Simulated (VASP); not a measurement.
Wanted: the native input for a VASP 6.6.1 run.

```yaml
Task: single point
Functional: PBE
Potentials_or_basis: VASP PAW PBE potentials, release 64 (Ti_sv, C)
Cutoff: 520 eV
k_mesh: 9 × 7 × 1
Occupations: gaussian, width 0.1 eV
Spin: no spin polarisation
Dipole_correction: yes
Further_INCAR_settings: ALGO = Normal; EDIFF = 1e-06; NBANDS = 34
```

The structure of Ti4C lies in POSCAR:

```
Ti4C
1.0
    2.9076478547      0.0000000000      0.0000000000
    0.0000000000      4.1120350307      0.0000000000
    0.0000000000      0.0000000000     19.6538060989
Ti C
4 1
Direct
    0.5000000000      0.5000000000      0.2035229197
    0.0000000000      0.0000000000      0.2774945423
    0.5000000000      0.5000000000      0.3439527020
    0.0000000000      0.0000000000      0.4148716059
    0.1666666667      0.2000000000      0.4911806677
```

The input as run:

INCAR

```
SYSTEM = Ti4C
PREC = Accurate
ENCUT = 520
EDIFF = 1E-6
ISMEAR = 0
SIGMA = 0.1
LREAL = .FALSE.
LASPH = .TRUE.
NELM = 60
ALGO = Normal
ISIF = 2
LWAVE = .FALSE.
LCHARG = .FALSE.
LDIPOL = .TRUE.
IDIPOL = 3
DIPOL = 0.5 0.5 0.346
GGA = PE
NBANDS = 34
```

KPOINTS

```
Automatic mesh
0
G
  9 7 1
  0 0 0
```

Potentials or basis: VASP PAW PBE potentials, release 64 (Ti_sv, C).

Launch:

```console
$ cat potpaw_PBE.64/Ti_sv/POTCAR potpaw_PBE.64/C/POTCAR > POTCAR
$ mpirun -np 1 vasp_std > vasp.out
```

It gave:

| Quantity | Value |
| --- | --- |
| Largest force | 2.059 eV/Å |
| Band gap on the k mesh | zero (bands 26 and 27 overlap by 0.41 eV) |

Wall time 4.5 min on 1 thread of AMD EPYC 9R45 96-Core Processor (Zen 5) (shared host), peak memory 0.42 GiB.
